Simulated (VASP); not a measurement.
# NbSbO (P4/nmm) in VASP: a series of runs

NbSbO is run at these levels: PBE; tasks: single point.

Everything below comes from runs of VASP 6.6.1. Logs are shortened: lines on timing, memory, paths and dates and some standing lists are left out, and cuts for length are marked.

### Step 1. The cell of the first run

It takes space group P4/nmm (No. 129, tetragonal). Conventional cell: a = 3.475 Å, b = 3.475 Å, c = 7.964 Å, α = 90.00°, β = 90.00°, γ = 90.00°. Within 3.2 Å of Nb (site symmetry -4m2) lie 4 Nb at 2.46 Å and 4 O at 2.70 Å. Sb (site symmetry 4mm) has 5 O at 2.65 to 2.84 Å and 8 Sb at 3.06 to 3.47 Å and 4 Nb at 3.52 Å within 3.6 Å. O (site symmetry 4mm) has 5 Sb at 2.65 to 2.84 Å and 4 Nb at 2.70 Å and 4 O at 3.47 Å within 3.5 Å.

The cell was built from a structure type or drawn by symmetry, and may not be a known phase.

### Step 2. Single point, PBE

INCAR

```
SYSTEM = NbSbO
ALGO     = Normal         ! electronic algorithm
EDIFF    = 1E-6           ! SCF threshold, eV
ENCUT    = 520            ! plane-wave cutoff, eV
GGA      = PE             ! functional
ISIF     = 2              ! what is computed and relaxed
ISMEAR   = 0              ! smearing method
LASPH    = .True.         ! aspherical terms in the spheres
LCHARG   = .False.        ! write CHGCAR
LREAL    = .False.        ! projectors in reciprocal space
LWAVE    = .False.        ! write WAVECAR
NBANDS   = 33             ! bands
NELM     = 60             ! most SCF steps
PREC     = Accurate       ! precision mode
SIGMA    = 0.1            ! smearing width, eV
```

KPOINTS

```
k-points
0
Gamma
  6 6 2
  0 0 0
```

POSCAR

```
NbSbO
1.0
    3.4747394300      0.0000000000      0.0000000000
    0.0000000000      3.4747394300      0.0000000000
    0.0000000000      0.0000000000      7.9641405100
Nb Sb O
2 2 2
Direct
    0.0000000000      0.0000000000      0.0000000000
    0.5000000000      0.5000000000      0.0000000000
    0.0000000000      0.5000000000      0.6150000100
    0.5000000000      0.0000000000      0.3849999900
    0.0000000000      0.5000000000      0.2590000000
    0.5000000000      0.0000000000      0.7410000000
```

Potentials or basis: VASP PAW PBE potentials, release 64 (Nb_sv, Sb, O).

The run is started by

```console
$ cat potpaw_PBE.64/Nb_sv/POTCAR potpaw_PBE.64/Sb/POTCAR potpaw_PBE.64/O/POTCAR > POTCAR
$ mpirun -np 1 vasp_std > vasp.out
```

OUTCAR:

```text
SYSTEM = NbSbO
   EDIFF = 1E-6
   ENCUT = 520
   GGA = PE
   ISIF = 2
   ISMEAR = 0
   LASPH = .True.
   LREAL = .False.
   NELM = 60
   PREC = Accurate

 ion  position               nearest neighbor table
   1  0.000  0.000  0.000-   2 2.46   2 2.46   2 2.46   2 2.46
   2  0.500  0.500  0.000-   1 2.46   1 2.46   1 2.46   1 2.46
   3  0.000  0.500  0.615-   6 2.65   6 2.65   6 2.65   6 2.65   5 2.84   4 3.06   4 3.06   4 3.06
                             4 3.06
   4  0.500  0.000  0.385-   5 2.65   5 2.65   5 2.65   5 2.65   6 2.84   3 3.06   3 3.06   3 3.06
                             3 3.06
   5  0.000  0.500  0.259-   4 2.65   4 2.65   4 2.65   4 2.65   3 2.84
   6  0.500  0.000  0.741-   3 2.65   3 2.65   3 2.65   3 2.65   4 2.84

  LATTYP: Found a simple tetragonal cell.
 ALAT       =     3.4747394300
 C/A-ratio  =     2.2920108602

  Lattice vectors:

 A1 = (   3.4747394300,   0.0000000000,   0.0000000000)
 A2 = (   0.0000000000,   3.4747394300,   0.0000000000)
 A3 = (   0.0000000000,   0.0000000000,   7.9641405100)

Analysis of symmetry for initial positions (statically):
=====================================================================
 Subroutine PRICEL returns:
 Original cell was already a primitive cell.

 Routine SETGRP: Setting up the symmetry group for a
 simple tetragonal supercell.

 Subroutine GETGRP returns: Found 16 space group operations
 (whereof  8 operations were pure point group operations)
 out of a pool of 16 trial point group operations.

The static configuration has the point symmetry D_2d.
 The point group associated with its full space group is D_4h.

Analysis of symmetry for dynamics (positions and initial velocities):
=====================================================================
 Subroutine PRICEL returns:
 Original cell was already a primitive cell.

 Routine SETGRP: Setting up the symmetry group for a
 simple tetragonal supercell.

 Subroutine GETGRP returns: Found 16 space group operations
 (whereof  8 operations were pure point group operations)
 out of a pool of 16 trial point group operations.

The dynamic configuration has the point symmetry D_2d.
 The point group associated with its full space group is D_4h.

 Subroutine INISYM returns: Found 16 space group operations
 (whereof  8 operations are pure point group operations),
 and found     1 'primitive' translations

[... 100 lines left out ...]
   NSW    =      0    number of steps for IOM
   IBRION =     -1    ionic relax: 0-MD 1-quasi-New 2-CG
   NFREE  =      0    steps in history (QN), initial steepest desc. (CG)
   ISIF   =      2    stress and relaxation
   ISYM   =      2    0-nonsym 1-usesym 2-fastsym
   POTIM  = 0.5000    time-step for ionic-motion
   TEBEG  =    0.0;   TEEND  =   0.0 temperature during run
   PSTRESS=    0.0 pullay stress
   NELECT =      48.0000    total number of electrons
   NUPDOWN=      -1.0000    fix difference up-down
   EMIN   =  10.00;   EMAX   =-10.00  energy-range for DOS
   EFERMI =   0.00;   METHOD = LEGACY
   ISMEAR =     0;   SIGMA  =   0.10  broadening in eV -4-tet -1-fermi 0-gaus
   EFERMI_NEDOS =   21; number of points for ismear=-14 and -15
   IALGO  =     38    algorithm
   IMIX   =      4    mixing-type and parameters
     AMIX     =   0.40;   BMIX     =  1.00
     AMIX_MAG =   1.60;   BMIX_MAG =  1.00
  volume/ion in A,a.u.               =      16.03       108.15
  Fermi-wavevector in a.u.,A,eV,Ry     =   1.298656  2.454104 22.946325  1.686507
  Thomas-Fermi vector in A             =   2.429970
   LORBIT       =      0    0 simple, 1 ext, 2 COOP (PROOUT), +10 PAW based schemes
   GGA     = PE    functional components
   LHFCALC =     F    Hartree Fock is set to
   AEXX    =    0.0000 exact exchange contribution
   IVDW    =     0    specifies the selected vdW correction
   LEPSILON=     F    determine dielectric tensor
   LRPA    =     F    only Hartree local field effects (RPA)
 non-spin polarized calculation
 Gauss-broadening in eV      SIGMA  =   0.10
  energy-cutoff  :      520.00
  volume of cell :       96.16
 maximum number of plane-waves:      2621
 NGX is ok and might be reduce to    28
   NGX = 13   NGY = 13   NGZ = 29

 number of electron      47.9999994 magnetization

 Free energy of the ion-electron system (eV)
  ---------------------------------------------------
  ext. energy  EPLUGINS =         0.00000000
  ---------------------------------------------------
  free energy    TOTEN  =       -36.96563671 eV

  energy without entropy =      -36.93903306  energy(sigma->0) =      -36.95233489

 E-fermi :  10.3864     XC(G=0): -11.6308

 val. band max:       10.3639974386   @ k =   0.3333   0.1667   0.0000
 cond. band min:      10.4039840904   @ k =   0.3333   0.1667   0.5000
 fundamental gap:      0.0399866518
 Fermi energy:        10.3864400259

 k-point     1 :       0.0000    0.0000    0.0000
  band No.  band energies     occupation
      1     -45.1555      2.00000
      2     -44.1422      2.00000
      3     -22.0793      2.00000
      4     -22.0793      2.00000
      5     -21.2332      2.00000
      6     -20.3981      2.00000
[... 709 lines left out ...]
     32      13.4653      0.00000
     33      15.1158      0.00000

------------------------ aborting loop because EDIFF is reached ----------------------------------------

  FORCE on cell =-STRESS in cart. coord.  units (eV):
  Direction    XX          YY          ZZ          XY          YZ          ZX
  --------------------------------------------------------------------------------------
  -------------------------------------------------------------------------------------
  Total       10.6552736     10.6552736     -3.1741091      0.0000000      0.0000000      0.0000000
  in kB      177.5381913    177.5381913    -52.8870122      0.0000000      0.0000000      0.0000000
  external PRESSURE =     100.7297901 kB  Pullay stress =       0.0000000 kB

 VOLUME and BASIS-vectors are now :
 -----------------------------------------------------------------------------
  energy-cutoff  :      520.00
  volume of cell :       96.16
      direct lattice vectors                 reciprocal lattice vectors
     3.474739430  0.000000000  0.000000000     0.287791364  0.000000000  0.000000000
     0.000000000  3.474739430  0.000000000     0.000000000  0.287791364  0.000000000
     0.000000000  0.000000000  7.964140510     0.000000000  0.000000000  0.125562827

 POSITION                                       TOTAL-FORCE (eV/Angst)
 -----------------------------------------------------------------------------------
      0.00000      0.00000      0.00000        -0.000000      0.000000      0.000000
      1.73737      1.73737      0.00000        -0.000000     -0.000000      0.000000
      0.00000      1.73737      4.89795        -0.000000      0.000000      0.775296
      1.73737      0.00000      3.06619         0.000000      0.000000     -0.775296
      0.00000      1.73737      2.06271        -0.000000      0.000000     -2.447188
      1.73737      0.00000      5.90143         0.000000      0.000000      2.447188
 -----------------------------------------------------------------------------------
    total drift:                                0.000000      0.000000     -0.000000

  FREE ENERGIE OF THE ION-ELECTRON SYSTEM (eV)
  ---------------------------------------------------
  free  energy   TOTEN  =       -36.9656367091 eV

  energy  without entropy=      -36.9390330638  energy(sigma->0) =      -36.95233489
```

stdout:

```text
POSCAR found type information on POSCAR NbSbO
 POSCAR found :  3 types and       6 ions
 scaLAPACK will be used
 LDA part: xc-table for (Slater+PW92), standard interpolation
 POSCAR, INCAR and KPOINTS ok, starting setup
 FFT: planning ... GRIDC
 FFT: planning ... GRID_SOFT
 FFT: planning ... GRID
 WAVECAR not read
 entering main loop
```

Wall time 42 s (1 thread of AMD EPYC 9R45 (Zen 5), shared host); peak memory 0.2 GiB.

What came out:

| Quantity | Value |
| --- | --- |
| Free energy | -36.9656 eV |
| Pressure | 10.1 GPa |
| Largest force | 2.447 eV/Å |
| Band gap on the k mesh | zero (bands 24 and 25 overlap by 0.70 eV) |

Forces in eV/Å, atoms in the order of the input:
```
Nb   0.000  0.000  0.000
Nb   0.000  0.000  0.000
Sb   0.000  0.000  0.775
Sb   0.000  0.000 -0.775
O    0.000  0.000 -2.447
O    0.000  0.000  2.447
```

Levels at points of the mesh, in eV from the Fermi level:
```
           k point  band 21  band 22  band 23  band 24  band 25  band 26  band 27  band 28
(0.00, 0.00, 0.00)    -3.56    -1.86    -0.57    -0.57     1.02     1.02     1.78     2.12
(0.50, 0.00, 0.00)    -1.11    -1.11     0.24     0.24     0.46     0.46     0.90     0.90
(0.50, 0.50, 0.00)    -2.72    -2.72    -1.99    -1.99     1.60     1.60     1.89     1.89
(0.00, 0.00, 0.50)    -3.35    -1.19    -0.86    -0.86    -0.02     1.25     1.25     2.26
(0.50, 0.00, 0.50)    -0.98    -0.98     0.29     0.29     0.49     0.49     0.99     0.99
(0.50, 0.50, 0.50)    -1.73    -1.73    -1.64    -1.64     0.14     0.14     2.00     2.00
```

Caveat: the k points lie up to 0.39 Å⁻¹ apart, too coarse for converged energies and pressures of a metal; spin-orbit coupling is left out, which moves the levels of the heavy elements; forces of over 1 eV/Å act on the atoms, so gaps and moduli don't describe the material at rest.

### Step 3. Single point, PBE

This run uses another cell than the first one, of 18.86 Å³/atom.

INCAR

```
SYSTEM = NbSbO
ALGO = Normal
EDIFF = 1E-6
ENCUT = 520
GGA = PE
ISIF = 2
ISMEAR = 0
LASPH = .True.
LCHARG = .False.
LREAL = .False.
LWAVE = .False.
NBANDS = 33
NELM = 100
PREC = Accurate
SIGMA = 0.1
```

KPOINTS

```
k-points
0
Gamma
  4 4 4
  0 0 0
```

POSCAR

```
NbSbO
1.0
    4.1415994021      0.0000000000      0.0000000000
    0.0000000000      4.1415994021      0.0000000000
    0.0000000000      0.0000000000      6.5987359077
Nb Sb O
2 2 2
Direct
    0.0000000000      0.0000000000      0.0000000000
    0.5000000000      0.5000000000      0.0000000000
    0.0000000000      0.5000000000      0.6501285278
    0.5000000000      0.0000000000      0.3498714722
    0.0000000000      0.5000000000      0.0721143970
    0.5000000000      0.0000000000      0.9278856030
```

Potentials or basis: VASP PAW PBE potentials, release 64 (Nb_sv, Sb, O).

The run is started by

```console
$ cat potpaw_PBE.64/Nb_sv/POTCAR potpaw_PBE.64/Sb/POTCAR potpaw_PBE.64/O/POTCAR > POTCAR
$ mpirun -np 1 vasp_std > vasp.out
```

OUTCAR:

```text
SYSTEM = NbSbO
   EDIFF = 1E-6
   ENCUT = 520
   GGA = PE
   ISIF = 2
   ISMEAR = 0
   LASPH = .True.
   LREAL = .False.
   NELM = 100
   PREC = Accurate

 ion  position               nearest neighbor table
   1  0.000  0.000  0.000-   5 2.12   6 2.12   5 2.12   6 2.12   2 2.93   2 2.93   2 2.93   2 2.93
                             3 3.10   4 3.10   3 3.10   4 3.10
   2  0.500  0.500  0.000-   5 2.12   6 2.12   6 2.12   5 2.12   1 2.93   1 2.93   1 2.93   1 2.93
[... 856 lines left out ...]
  -------------------------------------------------------------------------------------
  Total       -0.2470923     -0.2470923     -0.2088237      0.0000000      0.0000000     -0.0000000
  in kB       -3.4976219     -3.4976219     -2.9559258      0.0000000      0.0000000     -0.0000000
  external PRESSURE =      -3.3170565 kB  Pullay stress =       0.0000000 kB

 VOLUME and BASIS-vectors are now :
 -----------------------------------------------------------------------------
  energy-cutoff  :      520.00
  volume of cell :      113.19
      direct lattice vectors                 reciprocal lattice vectors
     4.141599402  0.000000000  0.000000000     0.241452614  0.000000000  0.000000000
     0.000000000  4.141599402  0.000000000     0.000000000  0.241452614  0.000000000
     0.000000000  0.000000000  6.598735908     0.000000000  0.000000000  0.151544177

 POSITION                                       TOTAL-FORCE (eV/Angst)
 -----------------------------------------------------------------------------------
      0.00000      0.00000      0.00000         0.000000      0.000000      0.000000
      2.07080      2.07080      0.00000         0.000000     -0.000000      0.000000
      0.00000      2.07080      4.29003         0.000000      0.000000      0.016949
      2.07080      0.00000      2.30871         0.000000     -0.000000     -0.016949
      0.00000      2.07080      0.47586        -0.000000     -0.000000     -0.023257
      2.07080      0.00000      6.12287         0.000000     -0.000000      0.023257
 -----------------------------------------------------------------------------------
    total drift:                                0.000000     -0.000000     -0.000000

  FREE ENERGIE OF THE ION-ELECTRON SYSTEM (eV)
  ---------------------------------------------------
  free  energy   TOTEN  =       -44.3629231046 eV

  energy  without entropy=      -44.3476981212  energy(sigma->0) =      -44.35531061
```

OSZICAR:

```text
N       E                     dE             d eps       ncg     rms          rms(c)
DAV:   1     0.498734264477E+03    0.49873E+03   -0.23175E+04  1196   0.137E+03
DAV:   2    -0.498885478362E+01   -0.50372E+03   -0.48266E+03  1635   0.470E+02
DAV:   3    -0.469480077171E+02   -0.41959E+02   -0.40867E+02  1832   0.124E+02
DAV:   4    -0.500776236985E+02   -0.31296E+01   -0.30989E+01  1990   0.329E+01
DAV:   5    -0.501627716613E+02   -0.85148E-01   -0.85016E-01  1766   0.391E+00    0.163E+01
DAV:   6    -0.450255027184E+02    0.51373E+01   -0.28902E+01  1640   0.379E+01    0.734E+00
DAV:   7    -0.444223451393E+02    0.60316E+00   -0.47210E+00  1887   0.147E+01    0.404E+00
DAV:   8    -0.443785644155E+02    0.43781E-01   -0.55936E-01  1792   0.496E+00    0.196E+00
DAV:   9    -0.443608225577E+02    0.17742E-01   -0.97984E-02  1741   0.202E+00    0.635E-01
DAV:  10    -0.443626329356E+02   -0.18104E-02   -0.14544E-02  1856   0.747E-01    0.254E-01
DAV:  11    -0.443628735552E+02   -0.24062E-03   -0.17949E-03  1599   0.298E-01    0.570E-02
DAV:  12    -0.443629189021E+02   -0.45347E-04   -0.26275E-04  1672   0.115E-01    0.247E-02
DAV:  13    -0.443629228479E+02   -0.39458E-05   -0.38236E-05  1854   0.378E-02    0.564E-03
DAV:  14    -0.443629231046E+02   -0.25668E-06   -0.28986E-06  1365   0.997E-03
   1 F= -.44362923E+02 E0= -.44355311E+02  d E =-.152250E-01
```

stdout:

```text
POSCAR found type information on POSCAR NbSbO
 POSCAR found :  3 types and       6 ions
 scaLAPACK will be used
 LDA part: xc-table for (Slater+PW92), standard interpolation
 POSCAR, INCAR and KPOINTS ok, starting setup
 FFT: planning ... GRIDC
 FFT: planning ... GRID_SOFT
 FFT: planning ... GRID
 WAVECAR not read
 entering main loop
```

It took 44 s on 1 thread of AMD EPYC 9R45 (Zen 5), shared host; peak memory 0.21 GiB.

What came out:

```
Free energy            : -44.3629 eV
Pressure               : -0.3 GPa
Largest force          : 0.023 eV/Å
Band gap on the k mesh : zero (bands 24 and 25 overlap by 0.54 eV)
```

Forces in eV/Å, atoms in the order of the input:
```
Nb   0.000  0.000  0.000
Nb   0.000  0.000  0.000
Sb   0.000  0.000  0.017
Sb   0.000  0.000 -0.017
O    0.000  0.000 -0.023
O    0.000  0.000  0.023
```

Caveat: the k points lie up to 0.38 Å⁻¹ apart, too coarse for converged energies and pressures of a metal; spin-orbit coupling is left out, which moves the levels of the heavy elements.
